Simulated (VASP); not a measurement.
# BeCdO2 (R-3m) in VASP: notebook, part 2 of 2

VASP 6.6.1.

**3. Single point, PBE**

This run uses another cell than the first one, of 13.98 Å³/atom.

Input file INCAR:

```
PREC     = Accurate       # precision mode
ENCUT    = 600            # plane-wave cutoff, eV
EDIFF    = 1E-6           # SCF threshold, eV
ISMEAR   = 0              # smearing method
SIGMA    = 0.15           # smearing width, eV
LREAL    = F              # projectors in reciprocal space
LASPH    = T              # aspherical terms in the spheres
NELM     = 120            # most SCF steps
ALGO     = Normal         # electronic algorithm
ISIF     = 2              # what is computed and relaxed
LWAVE    = F              # write WAVECAR
LCHARG   = F              # write CHGCAR
GGA      = PE             # functional
NBANDS   = 21             # bands
GGA_COMPAT= F
```

Input file KPOINTS:

```
regular mesh
0
Gamma
  5 5 5
```

Input file POSCAR:

```
BeCdO2
1.0
    1.7535276225      1.0123996449      5.2501881169
   -1.7535276225      1.0123996449      5.2501881169
    0.0000000000     -2.0247992898      5.2501881169
Be Cd O
1 1 2
Direct
    0.0000000000      0.0000000000      0.0000000000
    0.5000000000      0.5000000000      0.5000000000
    0.0914722794      0.0914722794      0.0914722794
    0.9085277206      0.9085277206      0.9085277206
```

Potentials or basis: VASP PAW PBE potentials, release 64 (Be, Cd, O).

Command:

```
$ cat potpaw_PBE.64/Be/POTCAR potpaw_PBE.64/Cd/POTCAR potpaw_PBE.64/O/POTCAR > POTCAR
$ mpirun -np 1 vasp_std > vasp.out
```

It took 45 s on 1 thread of Intel Xeon 8481C, shared host; peak memory 0.32 GiB.

It converged, with:

```
Free energy            : -20.6704 eV
Pressure               : 0.4 GPa
Largest force          : 0.099 eV/Å
Band gap on the k mesh : 1.42 eV
```

Forces on the atoms (eV/Å):
```
Be   0.000  0.000  0.000
Cd   0.000  0.000  0.000
O    0.000  0.000 -0.099
O    0.000  0.000  0.099
```

Stress tensor (GPa, compression positive):
```
0.43 0.00 0.00
0.00 0.43 0.00
0.00 0.00 0.31
```

Levels at points of the mesh, in eV from the valence-band top:
```
           k point  band 9  band 10  band 11  band 12  band 13  band 14  band 15  band 16  band 17  band 18
(0.00, 0.00, 0.00)   -2.35    -1.37    -1.37     0.00     0.00     1.42     6.72     7.80    11.02    11.02
```

Caveat: the k points lie up to 0.42 Å⁻¹ apart. A k mesh can miss the band edges.

**4. Relaxation of cell and atoms, PBE**

This run uses another cell than the first one, of 11.79 Å³/atom.

Input file INCAR:

```
SYSTEM = BeCdO2
ALGO     = Normal         ! electronic algorithm
EDIFF    = 1E-7           ! SCF threshold, eV
EDIFFG   = -0.08          ! ionic threshold
ENCUT    = 600            ! plane-wave cutoff, eV
GGA      = PE             ! functional
GGA_COMPAT= .FALSE.      
IBRION   = 2              ! ionic algorithm
ISIF     = 3              ! what is computed and relaxed
ISMEAR   = 0              ! smearing method
LASPH    = .TRUE.         ! aspherical terms in the spheres
LCHARG   = .FALSE.        ! write CHGCAR
LREAL    = .FALSE.        ! projectors in reciprocal space
LWAVE    = .FALSE.        ! write WAVECAR
NELM     = 120            ! most SCF steps
NELMIN   = 4            
NSW      = 36             ! ionic steps
PREC     = Accurate       ! precision mode
SIGMA    = 0.15           ! smearing width, eV
```

Input file KPOINTS:

```
k-points
0
G
  5 5 5
  0 0 0
```

Input file POSCAR:

```
BeCdO2
1.0
    1.6500000000      0.9526279400      5.0000000000
   -1.6500000000      0.9526279400      5.0000000000
    0.0000000000     -1.9052558900      5.0000000000
Be Cd O
1 1 2
Direct
    0.0000000000      0.0000000000      0.0000000000
    0.5000000000      0.5000000000      0.5000000000
    0.1000000000      0.1000000000      0.1000000000
    0.9000000000      0.9000000000      0.9000000000
```

Potentials or basis: VASP PAW PBE potentials, release 64 (Be, Cd, O).

Command:

```
$ cat potpaw_PBE.64/Be/POTCAR potpaw_PBE.64/Cd/POTCAR potpaw_PBE.64/O/POTCAR > POTCAR
$ mpirun -np 1 vasp_std > vasp.out
```

OUTCAR:

```text
SYSTEM = BeCdO2
   EDIFF = 1E-7
   EDIFFG = -0.08
   ENCUT = 600
   GGA = PE
   IBRION = 2
   ISIF = 3
   ISMEAR = 0
   LASPH = .TRUE.
   LREAL = .FALSE.
   NELM = 120
   NELMIN = 4
   NSW = 36
   PREC = Accurate

 ion  position               nearest neighbor table
   1  0.000  0.000  0.000-   3 1.50   4 1.50
   2  0.500  0.500  0.500-   3 2.15   4 2.15   3 2.15   3 2.15   4 2.15   4 2.15
   3  0.100  0.100  0.100-   1 1.50   2 2.15   2 2.15   2 2.15
   4  0.900  0.900  0.900-   1 1.50   2 2.15   2 2.15   2 2.15

  LATTYP: Found a trigonal (rhomboedric) cell.
 ALAT       =     5.3507008879
 COS(alpha) =     0.8098148797

  Lattice vectors:

 A1 = (   1.6500000000,   0.9526279400,   5.0000000000)
 A2 = (  -1.6500000000,   0.9526279400,   5.0000000000)
 A3 = (   0.0000000000,  -1.9052558900,   5.0000000000)

Analysis of symmetry for initial positions (statically):
[... 175 lines left out ...]
 E-fermi :   2.5331     XC(G=0): -10.3837

 val. band max:        2.1431146652   @ k =   0.0000   0.0000   0.0000
 cond. band min:       2.9025921742   @ k =   0.0000   0.0000   0.0000
 fundamental gap:      0.7594775090
 Fermi energy:         2.5331252705

 k-point     1 :       0.0000    0.0000    0.0000
  band No.  band energies     occupation
      1     -16.3957      2.00000
      2     -15.4744      2.00000
      3      -5.5259      2.00000
      4      -5.1902      2.00000
      5      -5.1902      2.00000
      6      -3.7759      2.00000
[... 596 lines left out ...]
--------------------------------------- Ionic step        7  -------------------------------------------

 number of electron      25.9999996 magnetization

 Free energy of the ion-electron system (eV)
  ---------------------------------------------------
  ext. energy  EPLUGINS =         0.00000000
  ---------------------------------------------------
  free energy    TOTEN  =       -20.65417149 eV

  energy without entropy =      -20.65417149  energy(sigma->0) =      -20.65417149

 E-fermi :   0.6884     XC(G=0):  -9.4280

 val. band max:        0.0260277033   @ k =   0.0000   0.0000   0.0000
 cond. band min:       1.4394389834   @ k =   0.0000   0.0000   0.0000
 fundamental gap:      1.4134112801
 Fermi energy:         0.6884127233

 k-point     1 :       0.0000    0.0000    0.0000
  band No.  band energies     occupation
      1     -16.7969      2.00000
      2     -16.4890      2.00000
      3      -6.3495      2.00000
      4      -6.1765      2.00000
      5      -6.1765      2.00000
      6      -5.6185      2.00000
[... 400 lines left out ...]
  FREE ENERGIE OF THE ION-ELECTRON SYSTEM (eV)
  ---------------------------------------------------
  free  energy   TOTEN  =       -20.6541714905 eV

  energy  without entropy=      -20.6541714905  energy(sigma->0) =      -20.65417149

 reached required accuracy - stopping structural energy minimisation
```

OSZICAR:

```text
N       E                     dE             d eps       ncg     rms          rms(c)
DAV:   1     0.198990935581E+03    0.19899E+03   -0.16005E+04   646   0.168E+03
DAV:   2    -0.116235647220E+02   -0.21061E+03   -0.20493E+03   741   0.386E+02
DAV:   3    -0.236287889222E+02   -0.12005E+02   -0.11955E+02   742   0.102E+02
[... 80 lines left out ...]
DAV:   6    -0.206541716851E+02    0.19080E-05   -0.21549E-05   696   0.503E-02    0.719E-03
DAV:   7    -0.206541714901E+02    0.19503E-06   -0.43444E-06   706   0.218E-02    0.562E-03
DAV:   8    -0.206541716832E+02   -0.19310E-06   -0.31689E-07   711   0.835E-03    0.226E-03
DAV:   9    -0.206541714955E+02    0.18769E-06   -0.65969E-08   351   0.394E-03    0.491E-04
DAV:  10    -0.206541714905E+02    0.49968E-08   -0.72531E-09   346   0.753E-04
   7 F= -.20654171E+02 E0= -.20654171E+02  d E =-.532184E-02
```

It took 4 min on 1 thread of Intel Xeon 8481C, shared host; peak memory 0.36 GiB.

Results:

* Free energy: -20.6542 eV
* Relaxed volume: 14.20 Å³/atom
* Relaxed cell: a = 5.604 Å, b = 5.604 Å, c = 5.604 Å, α = 36.88°, β = 36.88°, γ = 36.88°
* Space group after relaxing (to 0.1 Å): R-3m (No. 166)
* Energy gained by relaxing: 280.3 meV/atom
* Ionic steps: 7
* Pressure after relaxing: -0.3 GPa
* Largest force after relaxing: 0.042 eV/Å
* Band gap on the k mesh: 1.41 eV

Forces on the atoms (eV/Å):
```
Be   0.000  0.000  0.000
Cd   0.000  0.000  0.000
O    0.000  0.000 -0.042
O    0.000  0.000  0.042
```

Stress tensor (GPa, compression positive):
```
-0.79  0.00  0.00
 0.00 -0.79  0.00
 0.00  0.00  0.64
```

Step by step:
| step | energy change (eV) | largest force (eV/Å) | pressure (GPa) | volume (Å³) |
| --- | --- | --- | --- | --- |
| 1 | 0.0000 | 4.4271 | 23.40 | 47.16 |
| 2 | -0.3281 | 6.0996 | 6.03 | 59.76 |
| 3 | -1.0307 | 0.8577 | 7.33 | 53.65 |
| 4 | -1.0134 | 1.3962 | -6.09 | 59.44 |
| 5 | -1.1157 | 0.3675 | 0.20 | 56.29 |
| 6 | -1.1157 | 0.3464 | 0.32 | 56.24 |
| 7 | -1.1211 | 0.0417 | -0.32 | 56.79 |

Final structure:
```
Be Cd O
1.0
     1.77269    1.02346    5.21692
    -1.77269    1.02346    5.21692
     0.00000   -2.04693    5.21692
Be Cd O
1 1 2
Direct
  0.00000 0.00000 0.00000
  0.50000 0.50000 0.50000
  0.09202 0.09202 0.09202
  0.90798 0.90798 0.90798
```

Levels at points of the mesh, in eV from the valence-band top:
| k point | band 9 | band 10 | band 11 | band 12 | band 13 | band 14 | band 15 | band 16 | band 17 |
| --- | --- | --- | --- | --- | --- | --- | --- | --- | --- |
| (0.00, 0.00, 0.00) | -2.26 | -1.36 | -1.36 | 0.00 | 0.00 | 1.41 | 6.69 | 7.86 | 10.93 |

Caveat: the k points lie up to 0.42 Å⁻¹ apart in the final cell; the volume moved by over 15 % at a fixed basis, so the end points are rough; the relaxation stopped at a loose force limit of 0.08 eV/Å, so its end isn't a converged minimum.

**5. Summary**

```csv
task,cell,gap on the mesh (eV),pressure (GPa),relaxed volume (Å³/atom),largest force (eV/Å)
relaxation of cell and atoms,"relaxed from a = 6.358 Å, angles 27.3°, 4 atoms, atomic positions A",0.67,-0.4,10.77,0.01
single point,"a = 5.627 Å, angles 36.3°, 4 atoms, atomic positions B",1.42,0.4,-,0.10
relaxation of cell and atoms,"relaxed from a = 5.351 Å, angles 35.9°, 4 atoms, atomic positions C",1.41,-0.3,14.20,0.04
```

Alike in all rows: level PBE; potentials or basis VASP PAW PBE potentials, release 64 (Be, Cd, O); no spin polarisation; k mesh 5 × 5 × 5; cutoff (eV) 600; smearing gaussian 0.15 eV.

Caveats: all runs use coarse meshes; semilocal functionals underestimate gaps, and a narrow one can read as zero (at least some runs); the volume moved by over 15 % at a fixed basis, so the end points are rough (at least some runs); the relaxation stopped at a loose force limit of 0.08 eV/Å, so its end isn't a converged minimum (at least some runs).

Absolute energies hang on the potentials; compare differences alone.
